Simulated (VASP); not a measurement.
# InPd (Pm-3m) in VASP: single point with PBEsol

Aim: the single point of InPd with PBEsol.

All numbers are computed with VASP 6.6.1; they aren't measurements. Logs are shortened: lines on timing, memory, paths and dates and some standing lists are left out, and cuts for length are marked.

## Step 1: The cell of the first run

Symmetry: Pm-3m, No. 221, cubic system. The conventional cell has a = 3.247 Å, b = 3.247 Å, c = 3.247 Å, α = 90.00°, β = 90.00°, γ = 90.00°. In (site symmetry m-3m) has 8 Pd at 2.81 Å and 6 In at 3.25 Å within 3.7 Å. Within 3.7 Å of Pd (site symmetry m-3m) lie 8 In at 2.81 Å and 6 Pd at 3.25 Å.

## Step 2: Single point, PBEsol

Contents of INCAR:

```
PREC = Accurate
ENCUT = 500
EDIFF = 1E-6
ISMEAR = 0
SIGMA = 0.1
LREAL = F
LASPH = T
NELM = 120
ALGO = Normal
ISIF = 2
LWAVE = F
LCHARG = F
GGA = PS
NBANDS = 18
GGA_COMPAT = F
```

Contents of KPOINTS:

```
Automatic mesh
0
Gamma
  9 9 18
```

Contents of POSCAR:

```
InPd
1.0
    4.5914262293      0.0000000000      0.0000000000
   -2.2957131147      3.9762917542      0.0000000000
    2.2957131147      1.3254305847      1.8744419089
In Pd
1 1
Direct
    0.0000000000      0.0000000000      0.0000000000
    0.0000000000      0.5000000000      0.5000000000
```

Potentials or basis: VASP PAW PBE potentials, release 64 (In_d, Pd).

Run with:

```
$ cat potpaw_PBE.64/In_d/POTCAR potpaw_PBE.64/Pd/POTCAR > POTCAR
$ mpirun -np 1 vasp_std > vasp.out
```

OUTCAR:

```text
PREC = Accurate
   ENCUT = 500
   EDIFF = 1E-6
   ISMEAR = 0
   LREAL = F
   LASPH = T
   NELM = 120
   ISIF = 2
   GGA = PS

 ion  position               nearest neighbor table
   1  0.000  0.000  0.000-   2 2.81   2 2.81   2 2.81   2 2.81   2 2.81   2 2.81   2 2.81
   2  0.000  0.500  0.500-   1 2.81   1 2.81   1 2.81   1 2.81   1 2.81   1 2.81   1 2.81

  LATTYP: Found a simple cubic cell.
 ALAT       =     3.2466286221

  Lattice vectors:

 A1 = (  -0.0000000001,   2.6508611695,  -1.8744419089)
 A2 = (  -2.2957131146,   1.3254305847,   1.8744419089)
 A3 = (   2.2957131147,   1.3254305847,   1.8744419089)

Analysis of symmetry for initial positions (statically):
=====================================================================
 Subroutine PRICEL returns:
 Original cell was already a primitive cell.

 Routine SETGRP: Setting up the symmetry group for a
 simple cubic supercell.

 Subroutine GETGRP returns: Found 48 space group operations
 (whereof 48 operations were pure point group operations)
 out of a pool of 48 trial point group operations.

The static configuration has the point symmetry O_h .

Analysis of symmetry for dynamics (positions and initial velocities):
=====================================================================
 Subroutine PRICEL returns:
 Original cell was already a primitive cell.

 Routine SETGRP: Setting up the symmetry group for a
 simple cubic supercell.

 Subroutine GETGRP returns: Found 48 space group operations
 (whereof 48 operations were pure point group operations)
 out of a pool of 48 trial point group operations.

The dynamic configuration has the point symmetry O_h .

 Subroutine INISYM returns: Found 48 space group operations
 (whereof 48 operations are pure point group operations),
 and found     1 'primitive' translations

----------------------------------------------------------------------------------------

                                     Primitive cell

  volume of cell :      34.2214

  direct lattice vectors                    reciprocal lattice vectors
     4.591426229  0.000000000  0.000000000     0.217797249  0.125745300 -0.355661418
    -2.295713115  3.976291754  0.000000000     0.000000000  0.251490600 -0.177830709
     2.295713115  1.325430585  1.874441909     0.000000000  0.000000000  0.533492127

  length of vectors
     4.591426229  4.591426229  3.246628622     0.435594497  0.308011823  0.533492127

  position of ions in fractional coordinates (direct lattice)
     0.000000000  0.000000000  0.000000000
     0.000000000  0.500000000  0.500000000

  ion indices of the primitive-cell ions
   primitive index   ion index
                 1           1
                 2           2

----------------------------------------------------------------------------------------

 KPOINTS: Automatic mesh

Automatic generation of k-mesh.
 Grid dimensions read from file:
 generate k-points for:    9    9   18

 Generating k-lattice:

  Cartesian coordinates                     Fractional coordinates (reciprocal lattice)
     0.024199694  0.013971700 -0.039517935     0.111111111 -0.000000000  0.000000000
     0.000000000  0.027943400 -0.019758968     0.000000000  0.111111111  0.000000000
     0.000000000  0.000000000  0.029638451     0.000000000  0.000000000  0.055555556

  Length of vectors
     0.048399389  0.034223536  0.029638451

  Shift w.r.t. Gamma in fractional coordinates (k-lattice)
     0.000000000  0.000000000  0.000000000

 Subroutine IBZKPT returns following result:
 ===========================================

 Found     70 irreducible k-points:

 Following reciprocal coordinates:
            Coordinates               Weight
  0.000000  0.000000  0.000000      1.000000
  0.111111  0.000000  0.000000     12.000000
  0.222222  0.000000  0.000000     12.000000
  0.333333  0.000000  0.000000     12.000000
  0.444444  0.000000  0.000000     12.000000
  0.000000  0.111111  0.000000      6.000000
[... 16 lines left out ...]
  0.333333  0.111111  0.055556     48.000000
  0.444444  0.111111  0.055556     24.000000
 [... further k-points ...]
   k-points           NKPTS =     70   k-points in BZ     NKDIM =     70   number of bands    NBANDS=     18
   number of dos      NEDOS =    301   number of ions     NIONS =      2
   total plane-waves  NPLWV =  31104
   dimension x,y,z NGX =    36 NGY =   36 NGZ =   24
   dimension x,y,z NGXF=    72 NGYF=   72 NGZF=   48
   ions per type =               1   1
   NGX,Y,Z   is equivalent  to a cutoff of  13.03, 13.03, 12.29 a.u.
   NGXF,Y,Z  is equivalent  to a cutoff of  26.07, 26.07, 24.58 a.u.
 SYSTEM =  unknown system
   PREC   = accura    normal or accurate (medium, high low for compatibility)
   ISTART =      0    job   : 0-new  1-cont  2-samecut
   ICHARG =      2    charge: 1-file 2-atom 10-const
   ISPIN  =      1    spin polarized calculation?
   LNONCOLLINEAR =      F non collinear calculations
   LSORBIT =      F    spin-orbit coupling
   LASPH  =      T    aspherical Exc in radial PAW
   ENCUT  =  500.0 eV  36.75 Ry    6.06 a.u.   8.37  8.37  5.92*2*pi/ulx,y,z
   NELM   =    120;   NELMIN=  2; NELMDL= -5     # of ELM steps
   EDIFF  = 0.1E-05   stopping-criterion for ELM
   LREAL  =      F    real-space projection
[... 7 lines left out ...]
   TEBEG  =    0.0;   TEEND  =   0.0 temperature during run
   PSTRESS=    0.0 pullay stress
   NELECT =      23.0000    total number of electrons
   NUPDOWN=      -1.0000    fix difference up-down
   EMIN   =  10.00;   EMAX   =-10.00  energy-range for DOS
   EFERMI =   0.00;   METHOD = LEGACY
   ISMEAR =     0;   SIGMA  =   0.10  broadening in eV -4-tet -1-fermi 0-gaus
   EFERMI_NEDOS =   21; number of points for ismear=-14 and -15
   IALGO  =     38    algorithm
   IMIX   =      4    mixing-type and parameters
     AMIX     =   0.40;   BMIX     =  1.00
     AMIX_MAG =   1.60;   BMIX_MAG =  1.00
  volume/ion in A,a.u.               =      17.11       115.47
  Fermi-wavevector in a.u.,A,eV,Ry     =   1.434008  2.709882 27.978724  2.056378
  Thomas-Fermi vector in A             =   2.553463
   LORBIT       =      0    0 simple, 1 ext, 2 COOP (PROOUT), +10 PAW based schemes
   GGA     = PS    functional components
   LHFCALC =     F    Hartree Fock is set to
   AEXX    =    0.0000 exact exchange contribution
   IVDW    =     0    specifies the selected vdW correction
   LEPSILON=     F    determine dielectric tensor
   LRPA    =     F    only Hartree local field effects (RPA)
 non-spin polarized calculation
 Gauss-broadening in eV      SIGMA  =   0.10
  energy-cutoff  :      500.00
  volume of cell :       34.22
 maximum number of plane-waves:       912
 NGX is ok and might be reduce to    36

 number of electron      22.9999997 magnetization

 Free energy of the ion-electron system (eV)
  ---------------------------------------------------
  ext. energy  EPLUGINS =         0.00000000
  ---------------------------------------------------
  free energy    TOTEN  =        -9.99478629 eV

  energy without entropy =       -9.98966829  energy(sigma->0) =       -9.99222729

 E-fermi :  10.7356     XC(G=0): -12.5356

 val. band max:       10.6975952579   @ k =   0.4444   0.1111   0.1667
 cond. band min:      10.7455789580   @ k =  -0.4444  -0.0000   0.1667
 fundamental gap:      0.0479837001
 Fermi energy:        10.7356203445

 k-point     1 :       0.0000    0.0000    0.0000
  band No.  band energies     occupation
      1      -4.2494      2.00000
      2      -4.2494      2.00000
      3      -3.8068      2.00000
      4      -3.8068      2.00000
      5      -3.8068      2.00000
      6       0.3750      2.00000
[... 10 lines left out ...]
     17      21.4324      0.00000
     18      26.7294      0.00000

 k-point     2 :       0.1111    0.0000    0.0000
  band No.  band energies     occupation
      1      -4.2169      2.00000
      2      -4.1781      2.00000
      3      -3.8365      2.00000
      4      -3.8244      2.00000
      5      -3.8098      2.00000
      6       0.7737      2.00000
[... 10 lines left out ...]
     17      22.6559      0.00000
     18      25.6115      0.00000

 k-point     3 :       0.2222    0.0000    0.0000
  band No.  band energies     occupation
      1      -4.1449      2.00000
      2      -3.9906      2.00000
      3      -3.9335      2.00000
      4      -3.8696      2.00000
      5      -3.8355      2.00000
      6       1.9264      2.00000
[... 10 lines left out ...]
     17      24.6263      0.00000
     18      25.5947      0.00000

 k-point     4 :       0.3333    0.0000    0.0000
  band No.  band energies     occupation
      1      -4.0844      2.00000
      2      -4.0717      2.00000
      3      -3.9216      2.00000
      4      -3.8958      2.00000
      5      -3.7635      2.00000
      6       3.5077      2.00000
[... 10 lines left out ...]
     17      23.1627      0.00000
     18      24.3575      0.00000

 k-point     5 :       0.4444    0.0000    0.0000
  band No.  band energies     occupation
      1      -4.1827      2.00000
      2      -4.0500      2.00000
      3      -3.9558      2.00000
      4      -3.9519      2.00000
      5      -3.6061      2.00000
      6       4.3297      2.00000
[... 10 lines left out ...]
     17      22.1687      0.00000
     18      24.3750      0.00000

 k-point     6 :       0.0000    0.1111    0.0000
  band No.  band energies     occupation
      1      -4.2418      2.00000
      2      -4.2050      2.00000
      3      -3.8202      2.00000
      4      -3.8202      2.00000
      5      -3.8025      2.00000
      6       0.5751      2.00000
[... 307 lines left out ...]
 k-point    21 :       0.1111    0.1111    0.0556
  band No.  band energies     occupation
      1      -4.2155      2.00000
      2      -4.1456      2.00000
      3      -3.8409      2.00000
      4      -3.8405      2.00000
      5      -3.8047      2.00000
      6       0.9227      2.00000
[... 10 lines left out ...]
     17      24.0500      0.00000
     18      25.5519      0.00000

 k-point    22 :       0.2222    0.1111    0.0556
  band No.  band energies     occupation
      1      -4.1428      2.00000
      2      -3.9747      2.00000
      3      -3.9301      2.00000
      4      -3.8855      2.00000
      5      -3.8277      2.00000
      6       2.0682      2.00000
[... 10 lines left out ...]
     17      23.6664      0.00000
     18      24.8128      0.00000

 k-point    23 :       0.3333    0.1111    0.0556
  band No.  band energies     occupation
      1      -4.0757      2.00000
      2      -4.0618      2.00000
      3      -3.9335      2.00000
      4      -3.8853      2.00000
      5      -3.7699      2.00000
      6       3.6197      2.00000
[... 10 lines left out ...]
     17      22.4847      0.00000
     18      24.1124      0.00000

 k-point    24 :       0.4444    0.1111    0.0556
  band No.  band energies     occupation
      1      -4.1653      2.00000
      2      -4.0401      2.00000
      3      -3.9605      2.00000
      4      -3.9435      2.00000
      5      -3.6263      2.00000
      6       4.3307      2.00000
[... 10 lines left out ...]
     17      21.9797      0.00000
     18      24.0941      0.00000

 [... further k-points ...]
[... 5 lines left out ...]
  --------------------------------------------------------------------------------------
  -------------------------------------------------------------------------------------
  Total        0.0796471      0.0796471      0.0796471     -0.0000000     -0.0000000      0.0000000
  in kB        3.7289159      3.7289159      3.7289159     -0.0000000     -0.0000000      0.0000000
  external PRESSURE =       3.7289159 kB  Pullay stress =       0.0000000 kB

 VOLUME and BASIS-vectors are now :
 -----------------------------------------------------------------------------
  energy-cutoff  :      500.00
  volume of cell :       34.22
      direct lattice vectors                 reciprocal lattice vectors
     4.591426229  0.000000000  0.000000000     0.217797249  0.125745300 -0.355661418
    -2.295713115  3.976291754  0.000000000     0.000000000  0.251490600 -0.177830709
     2.295713115  1.325430585  1.874441909     0.000000000  0.000000000  0.533492127

 POSITION                                       TOTAL-FORCE (eV/Angst)
 -----------------------------------------------------------------------------------
      0.00000      0.00000      0.00000        -0.000000      0.000000      0.000000
      0.00000      2.65086      0.93722         0.000000     -0.000000      0.000000
 -----------------------------------------------------------------------------------
    total drift:                                0.000000      0.000000      0.000000

  FREE ENERGIE OF THE ION-ELECTRON SYSTEM (eV)
  ---------------------------------------------------
  free  energy   TOTEN  =        -9.9947862915 eV

  energy  without entropy=       -9.9896682932  energy(sigma->0) =       -9.99222729
```

Wall time 30 s (1 thread of Intel Xeon 8481C, shared host); peak memory 0.21 GiB.

What came out:

```yaml
Free_energy: -9.9948 eV
Pressure: 0.4 GPa
Band_gap_on_the_k_mesh: zero (an odd number of electrons rules out a gap without spin polarisation)
```

Caveat: the PAW data sets were made with another functional, which shifts forces and pressure a little; spin-orbit coupling is left out, which moves the levels of the heavy elements.

The gap in the log of VASP goes by the Fermi energy; the results here count the filled bands.